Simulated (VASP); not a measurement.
Ru: electric field gradients with PBEsol

Crystal: Ru.

```
CELL_PARAMETERS angstrom
2.70580 0.00000 0.00000
-1.35290 2.34329 0.00000
0.00000 0.00000 4.28190
ATOMIC_POSITIONS crystal
Ru 0.33333 0.66667 0.25000
Ru 0.66667 0.33333 0.75000
```

- Program: VASP 6.6.1
- Task: electric field gradients
- Functional: PBEsol
- Potentials or basis: VASP PAW PBE potentials, release 64 (Ru_pv)
- Cutoff: 400 eV
- k mesh: 14 × 14 × 8
- Occupations: fermi-dirac, width 0.05 eV
- Spin: no spin polarisation
- Dipole correction: no
- Further INCAR settings: ALGO = Normal; EDIFF = 1e-08; NBANDS = 21

| Item | Value |
| --- | --- |
| Pressure | -7.1 GPa |
| Band gap on the k mesh | zero (bands 14 and 15 overlap by 3.15 eV) |
| Largest electric field gradient by atom | Ru -13.8 V/Å² |

Stress tensor (GPa, compression positive):
```
-6.46  0.00  0.00
 0.00 -6.46  0.00
 0.00  0.00 -8.39
```

Levels at points of the mesh, in eV from the Fermi level:
```csv
k point,band 11,band 12,band 13,band 14,band 15,band 16,band 17,band 18
"(0.00, 0.00, 0.00)",-2.43,-1.91,-1.91,-1.38,-1.38,1.20,1.20,1.24
"(0.50, 0.00, 0.00)",-2.08,-1.82,-1.53,1.45,1.87,1.94,4.06,6.10
"(0.00, 0.00, 0.50)",-2.76,-2.76,-2.74,-2.74,0.56,0.56,0.56,0.56
"(0.50, 0.00, 0.50)",-1.05,-1.05,0.44,0.44,1.70,1.70,3.37,3.37
```

Electric field gradients, principal values (V/Å²):
| atom | least | middle | greatest (by size) |
| --- | --- | --- | --- |
| 1 Ru | 6.881 | 6.883 | -13.764 |
| 2 Ru | 6.881 | 6.883 | -13.764 |

Run time: 40 s on 1 thread of Intel Xeon 8481C, on a shared host, peak memory 0.15 GiB.

Caveat: the cell stands under tension; without QUAD_EFG the Cq values of the log hold for a quadrupole moment of 1 mb, not for the nuclei; the PAW data sets were made with another functional, which shifts forces and pressure a little.
